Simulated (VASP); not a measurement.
Set up this calculation in VASP 6.6.1, as the native input.

```yaml
Task: single point
Functional: PBE
Potentials_or_basis: VASP PAW PBE potentials, release 64 (Al, O)
Cutoff: 600 eV
k_mesh: 9 × 9 × 9
Occupations: gaussian, width 0.05 eV
Spin: no spin polarisation
Dipole_correction: no
Further_INCAR_settings: ALGO = Normal; EDIFF = 1e-06; NBANDS = 20
```

The structure of Al2O3 lies in POSCAR:

```
Al2O3
1.0
    1.5036122079      0.8681109130      5.7828244884
   -1.5036122079      0.8681109130      5.7828244884
    0.0000000000     -1.7362218259      5.7828244884
Al O
2 3
Direct
    0.8150270027      0.8150270027      0.8150270027
    0.3067749884      0.3067749884      0.3067749884
    0.9718328400      0.9718328400      0.9718328400
    0.4178835505      0.4178835505      0.4178835505
    0.1934781351      0.1934781351      0.1934781351
```

This cell differs from its parent crystal: atoms shifted along a free coordinate.

The input as run:

INCAR

```
  ALGO = Normal
  EDIFF = 1E-6
  ENCUT = 600
  GGA = PE
  GGA_COMPAT = False
  ISIF = 2
  ISMEAR = 0
  LASPH = True
  LCHARG = False
  LREAL = False
  LWAVE = False
  NBANDS = 20
  NELM = 120
  PREC = Accurate
  SIGMA = 0.05
```

KPOINTS

```
k-points
0
Gamma
  9 9 9
```

Potentials or basis: VASP PAW PBE potentials, release 64 (Al, O).

Command:

```sh
$ cat potpaw_PBE.64/Al/POTCAR potpaw_PBE.64/O/POTCAR > POTCAR
$ mpirun -np 1 vasp_std > vasp.out
```

Results of the run:

* Pressure: 6.7 GPa
* Largest force: 2.917 eV/Å
* Band gap on the k mesh: 4.22 eV

Caveat: the cell differs from its parent crystal (atoms shifted along a free coordinate); the cell stands under pressure; an odd mesh through Γ misses points on the zone boundary, where band edges can lie; forces of over 1 eV/Å act on the atoms, so gaps and moduli don't describe the material at rest.

Wall time 6.3 min on 1 thread of Intel Xeon 8259CL, with other jobs on the host, peak memory 0.33 GiB.
